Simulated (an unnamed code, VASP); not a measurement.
## Sc: VASP beside the unnamed code

The input INCAR:

```
PREC     = Accurate       # precision mode
ENCUT    = 520            # plane-wave cutoff, eV
EDIFF    = 1E-6           # SCF threshold, eV
ISMEAR   = 0              # smearing method
SIGMA    = 0.15           # smearing width, eV
LREAL    = False          # projectors in reciprocal space
LASPH    = True           # aspherical terms in the spheres
NELM     = 100            # most SCF steps
ALGO     = Fast           # electronic algorithm
ISIF     = 2              # what is computed and relaxed
LWAVE    = False          # write WAVECAR
LCHARG   = True           # write CHGCAR
GGA      = PS             # functional
LELF     = True           # ELF
LVHAR    = True         
NBANDS   = 18             # bands
```

File KPOINTS:

```
regular mesh
0
Gamma
  18 18 10
```

POSCAR

```
Sc
1.0
    3.2053294912      0.0000000000      0.0000000000
   -1.6026647456      2.7758967669      0.0000000000
    0.0000000000      0.0000000000      5.6135925833
Sc
2
Direct
    0.3333333333      0.6666666667      0.2500000000
    0.6666666667      0.3333333333      0.7500000000
```

Input for the unnamed code:

```yaml
crystal:
  lattice:
    - [3.2053294912, 0.0, 0.0]
    - [-1.6026647456, 2.7758967669, 0.0]
    - [0.0, 0.0, 5.6135925833]
  atoms:
    - { symbol: Sc, position: [0.3333333333, 0.6666666667, 0.25] }
    - { symbol: Sc, position: [0.6666666667, 0.3333333333, 0.75] }
basis:
  ecutwfc: 420
kpoints:
  mp_grid: { grid: [18, 18, 10] }
hamiltonian:
  xc: pbesol
scf:
  occupations: { method: gaussian, width: 0.15 }
output:
  forces: true
  stress: true
  eigenvalues: true
```

Alike in both runs: task single point; functional PBEsol; k mesh 18 × 18 × 10; occupations gaussian, width 0.15 eV; no spin polarisation.

|  | VASP | unnamed code |
| --- | --- | --- |
| version | VASP 6.6.1 | unnamed code |
| potentials or method | VASP PAW PBE potentials, release 64 (Sc_sv) | scalar-relativistic, plane waves, PAW |
| plane-wave cutoff (eV) | 520 | 420 |
| valence electrons in the cell | 22 | 22 |

VASP gave:

| Item | Value |
| --- | --- |
| gap on the k mesh at the Fermi level (eV) | none |
| pressure (GPa) | -2.4 |
| traceless stress, the component that is largest in VASP (GPa) | -5.09 |

Estimate the unnamed code's values.

gap on the k mesh at the Fermi level (eV): none; pressure (GPa): -2.4; traceless stress, the component that is largest in VASP (GPa): -5.11.

VASP's potentials were made for PBE, not for PBEsol. A gap of «none» marks a metal or a gap that the smearing closes.
